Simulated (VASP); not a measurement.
# AlN in VASP: further runs, part 2 of 2

VASP 6.6.1. The steps go on from the part before.

## 5. Single point, PBE+D3(BJ)

Input file INCAR:

```
SYSTEM = AlN
PREC     = Accurate       ! precision mode
ENCUT    = 520            ! plane-wave cutoff, eV
EDIFF    = 1E-6           ! SCF threshold, eV
ISMEAR   = 0              ! smearing method
SIGMA    = 0.05           ! smearing width, eV
LREAL    = .FALSE.        ! projectors in reciprocal space
LASPH    = .TRUE.         ! aspherical terms in the spheres
NELM     = 120            ! most SCF steps
ALGO     = Normal         ! electronic algorithm
ISIF     = 2              ! what is computed and relaxed
LWAVE    = .FALSE.        ! write WAVECAR
LCHARG   = .FALSE.        ! write CHGCAR
LDIPOL   = .TRUE.       
IDIPOL   = 3            
DIPOL    = 0.5 0.5 0.380
GGA      = PE             ! functional
IVDW     = 12             ! dispersion correction
NBANDS   = 16             ! bands
GGA_COMPAT= .FALSE.      
NELMDL   = -8
```

Input file KPOINTS:

```
Automatic mesh
0
G
  9 9 1
  0 0 0
```

Input file POSCAR:

```
AlN
1.0
    3.1210850460      0.0000000000      0.0000000000
   -1.5605425230      2.7029389372      0.0000000000
    0.0000000000      0.0000000000     17.5000000000
Al N
2 2
Direct
    0.3333333333      0.6666666667      0.2571428571
    0.3333333333      0.6666666667      0.5028571429
    0.6666666667      0.3333333333      0.2571428571
    0.6666666667      0.3333333333      0.5028571429
```

Potentials or basis: VASP PAW PBE potentials, release 64 (Al, N).

Launch:

```bash
cat potpaw_PBE.64/Al/POTCAR potpaw_PBE.64/N/POTCAR > POTCAR
mpirun -np 1 vasp_std > vasp.out
```

OUTCAR:

```text
SYSTEM = AlN
   PREC = Accurate
   ENCUT = 520
   EDIFF = 1E-6
   ISMEAR = 0
   LREAL = .FALSE.
   LASPH = .TRUE.
   NELM = 120
   ISIF = 2
   GGA = PE
   IVDW = 12
   NELMDL = -8
 IVDW          = 12

 ion  position               nearest neighbor table
   1  0.333  0.667  0.257-   3 1.80   3 1.80   3 1.80
   2  0.333  0.667  0.503-   4 1.80   4 1.80   4 1.80
   3  0.667  0.333  0.257-   1 1.80   1 1.80   1 1.80
   4  0.667  0.333  0.503-   2 1.80   2 1.80   2 1.80

  LATTYP: Found a hexagonal cell.
 ALAT       =     3.1210850460
 C/A-ratio  =     5.6070243976

  Lattice vectors:

 A1 = (   3.1210850460,   0.0000000000,   0.0000000000)
 A2 = (  -1.5605425230,   2.7029389372,   0.0000000000)
 A3 = (   0.0000000000,   0.0000000000,  17.5000000000)

Analysis of symmetry for initial positions (statically):
=====================================================================
 Subroutine PRICEL returns:
 Original cell was already a primitive cell.

 Routine SETGRP: Setting up the symmetry group for a
 hexagonal supercell.

 Subroutine GETGRP returns: Found 12 space group operations
[... 170 lines left out ...]
 k-point     1 :       0.0000    0.0000    0.0000
  band No.  band energies     occupation
      1     -15.8120      2.00000
      2     -15.7818      2.00000
      3      -4.6492      2.00000
      4      -4.0975      2.00000
      5      -2.8120      2.00000
      6      -2.8120      2.00000
[... 205 lines left out ...]
      3      -5.9684      2.00000
      4      -5.9054      2.00000
      5      -5.7327      2.00000
      6      -5.6909      2.00000
[... 8 lines left out ...]
     15       6.9630      0.00000
     16       7.9237      0.00000

------------------------ aborting loop because EDIFF is reached ----------------------------------------

 vacuum level on the upper side and lower side of the slab       (xc-potential included)        -0.114        -0.114

 Edisp (eV)   -0.46983

 E8    (eV) :    -0.1867

  FORCE on cell =-STRESS in cart. coord.  units (eV):
  Direction    XX          YY          ZZ          XY          YZ          ZX
  --------------------------------------------------------------------------------------
  -------------------------------------------------------------------------------------
  Total      -0.15353    -0.15353    -0.22666     0.00000     0.00000     0.00000
  in kB      -1.66624    -1.66624    -2.45979     0.00000     0.00000     0.00000
  external pressure =       -1.93 kB  Pullay stress =        0.00 kB

 VOLUME and BASIS-vectors are now :
 -----------------------------------------------------------------------------
  energy-cutoff  :      520.00
  volume of cell :      147.63
      direct lattice vectors                 reciprocal lattice vectors
     3.121085046  0.000000000  0.000000000     0.320401394  0.184983831  0.000000000
    -1.560542523  2.702938937  0.000000000     0.000000000  0.369967662  0.000000000
     0.000000000  0.000000000 17.500000000     0.000000000  0.000000000  0.057142857

 POSITION                                       TOTAL-FORCE (eV/Angst)
 -----------------------------------------------------------------------------------
     -0.00000      1.80196      4.50000         0.000000     -0.000000      0.053166
     -0.00000      1.80196      8.80000         0.000000      0.000000     -0.053166
      1.56054      0.90098      4.50000        -0.000000      0.000000     -0.008033
      1.56054      0.90098      8.80000        -0.000000      0.000000      0.008033
 -----------------------------------------------------------------------------------
    total drift:                               -0.000002      0.000001     -0.000021

  FREE ENERGIE OF THE ION-ELECTRON SYSTEM (eV)
  ---------------------------------------------------
  free  energy   TOTEN  =       -28.2022698298 eV

  energy  without entropy=      -28.2022698298  energy(sigma->0) =      -28.20226983

 vacuum level on the upper side and lower side of the slab         3.134         3.135
```

OSZICAR:

```text
N       E                     dE             d eps       ncg     rms          rms(c)
DAV:   1     0.979948816531E+02    0.97995E+02   -0.56863E+03   384   0.752E+02
DAV:   2    -0.195886697759E+02   -0.11758E+03   -0.10454E+03   632   0.167E+02
DAV:   3    -0.350824002234E+02   -0.15494E+02   -0.15337E+02   472   0.691E+01
[... 15 lines left out ...]
DAV:  19    -0.277323378195E+02   -0.30737E-03   -0.30345E-05   432   0.259E-02    0.969E-03
DAV:  20    -0.277323937597E+02   -0.55940E-04   -0.29097E-06   440   0.818E-03    0.151E-03
DAV:  21    -0.277324356833E+02   -0.41924E-04   -0.45408E-06   408   0.811E-03    0.186E-03
DAV:  22    -0.277324371349E+02   -0.14516E-05   -0.23265E-07   320   0.305E-03    0.259E-04
DAV:  23    -0.277324374251E+02   -0.29016E-06   -0.48151E-08   328   0.138E-03
   1 F= -.28202270E+02 E0= -.28202270E+02  d E =-.190269E-13
```

stdout:

```text
POSCAR found type information on POSCAR AlN
 POSCAR found :  2 types and       4 ions
 scaLAPACK will be used
 LDA part: xc-table for (Slater+PW92), standard interpolation
 POSCAR, INCAR and KPOINTS ok, starting setup
 FFT: planning ... GRIDC
 FFT: planning ... GRID_SOFT
 FFT: planning ... GRID
 WAVECAR not read
 entering main loop
```

Run time: 35 s. Hardware: 1 thread of Intel Xeon 8481C, shared host; peak memory 0.27 GiB.

What came out:

```yaml
Free_energy: -28.2023 eV
Largest_force: 0.053 eV/Å
Band_gap_on_the_k_mesh: 2.43 eV (least direct gap 3.23 eV)
Dispersion_energy_per_atom: -0.117 eV
```

Forces on the atoms (eV/Å):
```
Al   0.000  0.000  0.053
Al   0.000  0.000 -0.053
N    0.000  0.000 -0.008
N    0.000  0.000  0.008
```

## 6. Single point, PBE+D3(BJ)

Input file INCAR:

```
SYSTEM = AlN
PREC = Accurate
ENCUT = 520
EDIFF = 1E-6
ISMEAR = 0
SIGMA = 0.05
LREAL = .False.
LASPH = .True.
NELM = 120
ALGO = Normal
ISIF = 2
LWAVE = .False.
LCHARG = .False.
LDIPOL = .True.
IDIPOL = 3
DIPOL = 0.5 0.5 0.391
GGA = PE
IVDW = 12
NBANDS = 16
GGA_COMPAT = .False.
NELMDL = -8
```

Input file KPOINTS:

```
regular mesh
0
Gamma
  9 9 1
  0 0 0
```

Input file POSCAR:

```
AlN
1.0
    3.1210850460      0.0000000000      0.0000000000
   -1.5605425230      2.7029389372      0.0000000000
    0.0000000000      0.0000000000     17.5000000000
Al N
2 2
Direct
    0.3333333333      0.6666666667      0.2571428571
    0.3333333333      0.6666666667      0.5257142857
    0.6666666667      0.3333333333      0.2571428571
    0.6666666667      0.3333333333      0.5257142857
```

Potentials or basis: VASP PAW PBE potentials, release 64 (Al, N).

Launch:

```bash
cat potpaw_PBE.64/Al/POTCAR potpaw_PBE.64/N/POTCAR > POTCAR
mpirun -np 1 vasp_std > vasp.out
```

OUTCAR:

```text
SYSTEM = AlN
   PREC = Accurate
   ENCUT = 520
   EDIFF = 1E-6
   ISMEAR = 0
   LREAL = .False.
   LASPH = .True.
   NELM = 120
   ISIF = 2
   GGA = PE
   IVDW = 12
   NELMDL = -8
 IVDW          = 12

 ion  position               nearest neighbor table
   1  0.333  0.667  0.257-   3 1.80   3 1.80   3 1.80
   2  0.333  0.667  0.526-   4 1.80   4 1.80   4 1.80
   3  0.667  0.333  0.257-   1 1.80   1 1.80   1 1.80
   4  0.667  0.333  0.526-   2 1.80   2 1.80   2 1.80

  LATTYP: Found a hexagonal cell.
 ALAT       =     3.1210850460
 C/A-ratio  =     5.6070243976

  Lattice vectors:

 A1 = (   3.1210850460,   0.0000000000,   0.0000000000)
 A2 = (  -1.5605425230,   2.7029389372,   0.0000000000)
 A3 = (   0.0000000000,   0.0000000000,  17.5000000000)

Analysis of symmetry for initial positions (statically):
=====================================================================
 Subroutine PRICEL returns:
 Original cell was already a primitive cell.

 Routine SETGRP: Setting up the symmetry group for a
 hexagonal supercell.

 Subroutine GETGRP returns: Found 12 space group operations
 (whereof  6 operations were pure point group operations)
 out of a pool of 24 trial point group operations.

The static configuration has the point symmetry C_3v.
 The point group associated with its full space group is D_3h.

Analysis of symmetry for dynamics (positions and initial velocities):
=====================================================================
 Subroutine PRICEL returns:
 Original cell was already a primitive cell.

 Routine SETGRP: Setting up the symmetry group for a
 hexagonal supercell.

 Subroutine GETGRP returns: Found 12 space group operations
 (whereof  6 operations were pure point group operations)
 out of a pool of 24 trial point group operations.

The dynamic configuration has the point symmetry C_3v.
 The point group associated with its full space group is D_3h.

 Subroutine INISYM returns: Found 12 space group operations
 (whereof  6 operations are pure point group operations),
 and found     1 'primitive' translations

----------------------------------------------------------------------------------------

                                     Primitive cell

  volume of cell :     147.6318

  direct lattice vectors                    reciprocal lattice vectors
     3.121085046  0.000000000  0.000000000     0.320401394  0.184983831  0.000000000
    -1.560542523  2.702938937  0.000000000     0.000000000  0.369967662  0.000000000
     0.000000000  0.000000000 17.500000000     0.000000000  0.000000000  0.057142857

  length of vectors
     3.121085046  3.121085046 17.500000000     0.369967662  0.369967662  0.057142857

  position of ions in fractional coordinates (direct lattice)
     0.333333333  0.666666667  0.257142857
     0.333333333  0.666666667  0.525714286
     0.666666667  0.333333333  0.257142857
     0.666666667  0.333333333  0.525714286

  ion indices of the primitive-cell ions
   primitive index   ion index
                 1           1
                 2           2
                 3           3
                 4           4

[... 37 lines left out ...]
  0.222222  0.222222  0.000000      6.000000
  0.333333  0.222222  0.000000     12.000000
  0.333333  0.333333  0.000000      2.000000
   k-points           NKPTS =     12   k-points in BZ     NKDIM =     12   number of bands    NBANDS=     16
   number of dos      NEDOS =    301   number of ions     NIONS =      4
   total plane-waves  NPLWV =  80640
   dimension x,y,z NGX =    24 NGY =   24 NGZ =  140
   dimension x,y,z NGXF=    48 NGYF=   48 NGZF=  280
   ions per type =               2   2
   NGX,Y,Z   is equivalent  to a cutoff of  12.78, 12.78, 13.30 a.u.
   NGXF,Y,Z  is equivalent  to a cutoff of  25.57, 25.57, 26.60 a.u.
 SYSTEM =  AlN
   PREC   = accura    normal or accurate (medium, high low for compatibility)
   ISTART =      0    job   : 0-new  1-cont  2-samecut
   ICHARG =      2    charge: 1-file 2-atom 10-const
   ISPIN  =      1    spin polarized calculation?
   LNONCOLLINEAR =      F non collinear calculations
   LSORBIT =      F    spin-orbit coupling
   LASPH  =      T    aspherical Exc in radial PAW
   ENCUT  =  520.0 eV  38.22 Ry    6.18 a.u.   5.80  5.80 32.54*2*pi/ulx,y,z
   NELM   =    120;   NELMIN=  2; NELMDL= -8     # of ELM steps
   EDIFF  = 0.1E-05   stopping-criterion for ELM
   LREAL  =      F    real-space projection
   EDIFFG = 0.1E-04   stopping-criterion for IOM
   NSW    =      0    number of steps for IOM
   IBRION =     -1    ionic relax: 0-MD 1-quasi-New 2-CG
   NFREE  =      0    steps in history (QN), initial steepest desc. (CG)
   ISIF   =      2    stress and relaxation
   ISYM   =      2    0-nonsym 1-usesym 2-fastsym
   POTIM  = 0.5000    time-step for ionic-motion
   TEBEG  =    0.0;   TEEND  =   0.0 temperature during run
   PSTRESS=    0.0 pullay stress
   NELECT =      16.0000    total number of electrons
   NUPDOWN=      -1.0000    fix difference up-down
   EMIN   =  10.00;   EMAX   =-10.00  energy-range for DOS
   EFERMI =   0.00;   METHOD = LEGACY
   ISMEAR =     0;   SIGMA  =   0.05  broadening in eV -4-tet -1-fermi 0-gaus
   EFERMI_NEDOS =   21; number of points for ismear=-14 and -15
   IALGO  =     38    algorithm
   IMIX   =      4    mixing-type and parameters
     AMIX     =   0.40;   BMIX     =  1.00
     AMIX_MAG =   1.60;   BMIX_MAG =  1.00
  volume/ion in A,a.u.               =      36.91       249.07
  Fermi-wavevector in a.u.,A,eV,Ry     =   0.780527  1.474983  8.288984  0.609223
  Thomas-Fermi vector in A             =   1.883857
   LORBIT       =      0    0 simple, 1 ext, 2 COOP (PROOUT), +10 PAW based schemes
   GGA     = PE    functional components
   LHFCALC =     F    Hartree Fock is set to
   AEXX    =    0.0000 exact exchange contribution
   IVDW    =    12    specifies the selected vdW correction
   LEPSILON=     F    determine dielectric tensor
   LRPA    =     F    only Hartree local field effects (RPA)
 non-spin polarized calculation
 Gauss-broadening in eV      SIGMA  =   0.05
  energy-cutoff  :      520.00
  volume of cell :      147.63
 maximum number of plane-waves:      4006
 NGX is ok and might be reduce to    24
   NGX = 11   NGY = 11   NGZ = 65

 dipolmoment           0.000000      0.000000      0.000135 electrons x Angstroem

 number of electron      15.9999999 magnetization

 dipolmoment           0.000000      0.000000     -0.000001 electrons x Angstroem

 Free energy of the ion-electron system (eV)
  ---------------------------------------------------
  ext. energy  EPLUGINS =         0.00000000
  ---------------------------------------------------
  free energy    TOTEN  =       -27.73826917 eV

  energy without entropy =      -27.73826917  energy(sigma->0) =      -27.73826917

 E-fermi :  -1.8151     XC(G=0):  -4.3832

 val. band max:       -2.0433334941   @ k =   0.3333   0.3333   0.0000
 cond. band min:       0.4660734903   @ k =   0.0000   0.0000   0.0000
 fundamental gap:      2.5094069844
 Fermi energy:        -1.8151000842

 k-point     1 :       0.0000    0.0000    0.0000
  band No.  band energies     occupation
      1     -15.7991      2.00000
      2     -15.7860      2.00000
      3      -4.5372      2.00000
      4      -4.1935      2.00000
      5      -2.8055      2.00000
      6      -2.8055      2.00000
[... 205 lines left out ...]
      3      -5.9456      2.00000
      4      -5.9162      2.00000
      5      -5.7170      2.00000
      6      -5.6975      2.00000
[... 8 lines left out ...]
     15       6.9446      0.00000
     16       7.6538      0.00000

------------------------ aborting loop because EDIFF is reached ----------------------------------------

 vacuum level on the upper side and lower side of the slab       (xc-potential included)        -0.147        -0.148

 Edisp (eV)   -0.44445

 E8    (eV) :    -0.1758

  FORCE on cell =-STRESS in cart. coord.  units (eV):
  Direction    XX          YY          ZZ          XY          YZ          ZX
  --------------------------------------------------------------------------------------
  -------------------------------------------------------------------------------------
  Total      -0.11304    -0.11304    -0.26128    -0.00000     0.00000     0.00000
  in kB      -1.22679    -1.22679    -2.83556    -0.00000     0.00000     0.00000
  external pressure =       -1.76 kB  Pullay stress =        0.00 kB

 VOLUME and BASIS-vectors are now :
 -----------------------------------------------------------------------------
  energy-cutoff  :      520.00
  volume of cell :      147.63
      direct lattice vectors                 reciprocal lattice vectors
     3.121085046  0.000000000  0.000000000     0.320401394  0.184983831  0.000000000
    -1.560542523  2.702938937  0.000000000     0.000000000  0.369967662  0.000000000
     0.000000000  0.000000000 17.500000000     0.000000000  0.000000000  0.057142857

 POSITION                                       TOTAL-FORCE (eV/Angst)
 -----------------------------------------------------------------------------------
     -0.00000      1.80196      4.50000         0.000000     -0.000000      0.045797
     -0.00000      1.80196      9.20000         0.000000     -0.000000     -0.045797
      1.56054      0.90098      4.50000        -0.000000      0.000000      0.002741
      1.56054      0.90098      9.20000        -0.000000      0.000000     -0.002741
 -----------------------------------------------------------------------------------
    total drift:                               -0.000002      0.000001     -0.000020

  FREE ENERGIE OF THE ION-ELECTRON SYSTEM (eV)
  ---------------------------------------------------
  free  energy   TOTEN  =       -28.1827195150 eV

  energy  without entropy=      -28.1827195150  energy(sigma->0) =      -28.18271952

 vacuum level on the upper side and lower side of the slab         3.214         3.215
```

OSZICAR:

```text
N       E                     dE             d eps       ncg     rms          rms(c)
DAV:   1     0.966952008365E+02    0.96695E+02   -0.56936E+03   384   0.752E+02
DAV:   2    -0.196311828953E+02   -0.11633E+03   -0.10251E+03   592   0.167E+02
DAV:   3    -0.351679771404E+02   -0.15537E+02   -0.15373E+02   512   0.698E+01
[... 14 lines left out ...]
DAV:  18    -0.277379327593E+02   -0.61346E-03   -0.81868E-05   448   0.420E-02    0.148E-02
DAV:  19    -0.277381972810E+02   -0.26452E-03   -0.30059E-05   424   0.265E-02    0.627E-03
DAV:  20    -0.277382494990E+02   -0.52218E-04   -0.32661E-06   432   0.865E-03    0.159E-03
DAV:  21    -0.277382689302E+02   -0.19431E-04   -0.17582E-06   424   0.576E-03    0.163E-03
DAV:  22    -0.277382691678E+02   -0.23761E-06   -0.22483E-07   400   0.313E-03
   1 F= -.28182720E+02 E0= -.28182720E+02  d E =-.622150E-12
```

stdout:

```text
POSCAR found type information on POSCAR AlN
 POSCAR found :  2 types and       4 ions
 scaLAPACK will be used
 LDA part: xc-table for (Slater+PW92), standard interpolation
 POSCAR, INCAR and KPOINTS ok, starting setup
 FFT: planning ... GRIDC
 FFT: planning ... GRID_SOFT
 FFT: planning ... GRID
 WAVECAR not read
 entering main loop
```

Run time: 34 s. Hardware: 1 thread of Intel Xeon 8481C, shared host; peak memory 0.27 GiB.

What came out:

* Free energy: -28.1827 eV
* Largest force: 0.046 eV/Å
* Band gap on the k mesh: 2.51 eV (least direct gap 3.27 eV)
* Dispersion energy per atom: -0.111 eV

Forces in eV/Å, atoms in the order of the input:
```
Al   0.000  0.000  0.046
Al   0.000  0.000 -0.046
N    0.000  0.000  0.003
N    0.000  0.000 -0.003
```

Levels at points of the mesh, in eV from the valence-band top:
```csv
k point,band 6,band 7,band 8,band 9,band 10,band 11
"(0.00, 0.00, 0.00)",-0.76,-0.76,-0.76,2.51,3.48,4.87
```

## 7. Overview

| cell | gap on the mesh (eV) | largest force (eV/Å) |
| --- | --- | --- |
| as given, atomic positions A | 2.27 | 0.06 |
| as given, atomic positions B | 2.60 | 0.03 |
| as given, atomic positions C | 2.35 | 0.05 |
| as given, atomic positions D | 2.43 | 0.05 |
| as given, atomic positions E | 2.51 | 0.05 |

Alike in all rows: task single point; level PBE+D3(BJ); potentials or basis VASP PAW PBE potentials, release 64 (Al, N); no spin polarisation; k mesh 9 × 9 × 1; cutoff (eV) 520; smearing gaussian 0.05 eV.

Total energies depend on the potentials used, so only differences within one code and one set of settings carry meaning.
